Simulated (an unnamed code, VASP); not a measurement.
# One calculation of Al, two programs

Contents of INCAR:

```
PREC = Accurate
ENCUT = 520
EDIFF = 1E-6
ISMEAR = -1
SIGMA = 0.1
LREAL = F
LASPH = T
NELM = 60
ALGO = Normal
ISIF = 2
LWAVE = F
LCHARG = T
GGA = CA
LELF = T
LVHAR = T
NBANDS = 8
```

Contents of KPOINTS:

```
regular mesh
0
Gamma
  7 7 7
```

The input POSCAR:

```
Al
1.0
    0.0000000000      1.9916090303      1.9916090303
    1.9916090303      0.0000000000      1.9916090303
    1.9916090303      1.9916090303      0.0000000000
Al
1
Direct
    0.0000000000      0.0000000000      0.0000000000
```

Input for the unnamed code:

```yaml
crystal:
  lattice:
    - [0.0, 1.9916090303, 1.9916090303]
    - [1.9916090303, 0.0, 1.9916090303]
    - [1.9916090303, 1.9916090303, 0.0]
  atoms:
    - { symbol: Al, position: [0.0, 0.0, 0.0] }
hamiltonian:
  xc: lda
  pseudopotentials:
    kind: paw
    paw:
      Al: "pseudopotentials/Al.paw"
basis:
  ecutwfc: 420
  fft_grid_basis: typed
kpoints:
  mp_grid: { grid: [7, 7, 7], shift: [0, 0, 0] }
magnetization:
  spin_polarized: false
scf:
  occupations: { method: fermi_dirac, width: 0.1 }
  lower_state_search: "off"
output:
  stress: true
```

Alike in both runs: task single point; functional LDA; k mesh 7 × 7 × 7; occupations fermi-dirac, width 0.1 eV; no spin polarisation.

```csv
,VASP,unnamed code
version,VASP 6.6.1,unnamed code
potentials or method,"VASP PAW LDA potentials, release 64 (Al), cutoff 520 eV","plane waves (420 eV) with PAW, scalar-relativistic"
valence electrons in the cell,3,3
```

|  | VASP | unnamed code | unnamed code less VASP |
| --- | --- | --- | --- |
| pressure (GPa) | -0.2 | -0.3 | -0.07 |

LDA's correlation is that of Perdew and Zunger in VASP and of Perdew and Wang (1992) in the unnamed code.

The k mesh is coarse, so the values compare programs but aren't converged.

Cost of the runs:

- unnamed code: 0.27 s of wall time on 2 threads of an Arm Neoverse V1, started by `dft run input.yaml --threads 2 --pin off --max-ram 5120MiB --backend cpu --events-out ev --progress --plain --runs-dir out`.

Each run was timed once on a host shared with other jobs, which can slow it. A time includes anything else that the run computed. The unnamed code was a development build.
